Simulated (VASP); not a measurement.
Wanted: the native input for a VASP 6.6.1 run.

- Task: single point
- Functional: r2SCAN
- Potentials or basis: VASP PAW PBE potentials, release 64 (Mg, O)
- Cutoff: 520 eV
- k mesh: 3 × 3 × 3
- Occupations: methfessel-paxton, width 0.1 eV
- Spin: no spin polarisation
- Dipole correction: no
- Further INCAR settings: ALGO = Normal; EDIFF = 1e-06; NBANDS = 14

The system is MgO2.

```
CELL_PARAMETERS angstrom
3.95494 0.00000 0.00000
2.65265 2.93344 0.00000
2.65264 1.17764 2.68668
ATOMIC_POSITIONS crystal
Mg 0.02163 0.98137 0.97666
O 0.41712 0.42429 0.44026
O 0.56925 0.54912 0.57304
```

The input as run:

POSCAR

```
MgO2
1.0
    3.9549430000      0.0000000000      0.0000000000
    2.6526461039      2.9334353207      0.0000000000
    2.6526442147      1.1776398487      2.6866754735
Mg O
1 2
Direct
    0.0216300000      0.9813700000      0.9766600000
    0.4171200000      0.4242900000      0.4402600000
    0.5692500000      0.5491200000      0.5730400000
```

INCAR.step1

```
SYSTEM = MgO2
  ALGO = Normal
  EDIFF = 1E-4
  ENCUT = 520
  GGA = PE
  ISMEAR = 1
  LASPH = .TRUE.
  LCHARG = .FALSE.
  LREAL = .FALSE.
  LWAVE = .TRUE.
  NBANDS = 14
  NELM = 60
  PREC = Accurate
  SIGMA = 0.1
```

INCAR.step2

```
SYSTEM = MgO2
  ALGO = Normal
  EDIFF = 1E-6
  ENCUT = 520
  ISIF = 2
  ISMEAR = 1
  ISTART = 1
  LASPH = .TRUE.
  LCHARG = .FALSE.
  LMIXTAU = .TRUE.
  LREAL = .FALSE.
  LWAVE = .FALSE.
  METAGGA = R2SCAN
  NBANDS = 14
  NELM = 60
  PREC = Accurate
  SIGMA = 0.1
```

KPOINTS

```
k-points
0
G
  3 3 3
  0 0 0
```

Potentials or basis: VASP PAW PBE potentials, release 64 (Mg, O).

Launch:

```sh
$ cat potpaw_PBE.64/Mg/POTCAR potpaw_PBE.64/O/POTCAR > POTCAR
$ cp INCAR.step1 INCAR
$ mpirun -np 1 vasp_std > vasp.out
$ cp INCAR.step2 INCAR
$ mpirun -np 1 vasp_std > vasp.out
```

It gave:

| Item | Value |
| --- | --- |
| Pressure | -3.0 GPa |
| Largest force | 1.913 eV/Å |
| Band gap on the k mesh | 3.84 eV, direct |

Caveat: the k points lie up to 0.78 Å⁻¹ apart; the PAW data sets were made with another functional, which shifts forces and pressure a little.

Run time: 50 s on 1 thread of Intel Xeon 6975P-C, on a shared host, peak memory 0.17 GiB.
